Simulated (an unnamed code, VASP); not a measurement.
## Al3GaAs4 in VASP and in the unnamed code

```xyz
8
Lattice="4.0552 0.0000 0.0000 0.0000 8.1095 0.0000 0.0000 0.0000 5.7295" Properties=species:S:1:pos:R:3 pbc="T T T"
Al    0.0000    6.0799    5.7294
Al    0.0000    2.0296    5.7294
Al    2.0276    4.0548    2.8628
Ga    2.0276    0.0000    2.8656
As    0.0000    0.0000    1.4230
As    2.0276    2.0338    4.3021
As    0.0000    4.0548    1.4330
As    2.0276    6.0757    4.3021
```

Alike in both runs: task single point; functional PBE; k mesh 8 × 4 × 6; occupations gaussian, width 0.02 eV; no spin polarisation.

```csv
,VASP,unnamed code
version,VASP 6.6.1,unnamed code
potentials or method,"VASP PAW PBE potentials, release 64 (Al, Ga_d, As)","scalar-relativistic, plane waves, PAW"
plane-wave cutoff (eV),500,420
valence electrons in the cell,42,82
```

```tsv
	VASP	unnamed code	unnamed code less VASP
gap on the k mesh at the Fermi level (eV)	1.30	1.30	-0.003
pressure (GPa)	0.2	0.0	-0.16
```

VASP's potentials hold 42 valence electrons a cell and the unnamed code's 82, so a difference there can come from the potentials and not from the codes.

Cost of the runs:

|  | VASP | unnamed code |
| --- | --- | --- |
| wall time | not given | 52 s |
| run on | 1 core | 1 thread |
| processor | virtual AMD Turin | Arm Neoverse V2 |
| launch command | `mpirun -np 1 vasp_std > vasp.out` | `dft run input.yaml --threads 1 --pin off --max-ram 2560MiB --backend cpu --events-out ev --progress --plain --runs-dir out` |

Each time is that of a single run on a shared host, so it is rough. A time includes anything else that the run computed. The unnamed code was a development build. These times show the scale of the cost.
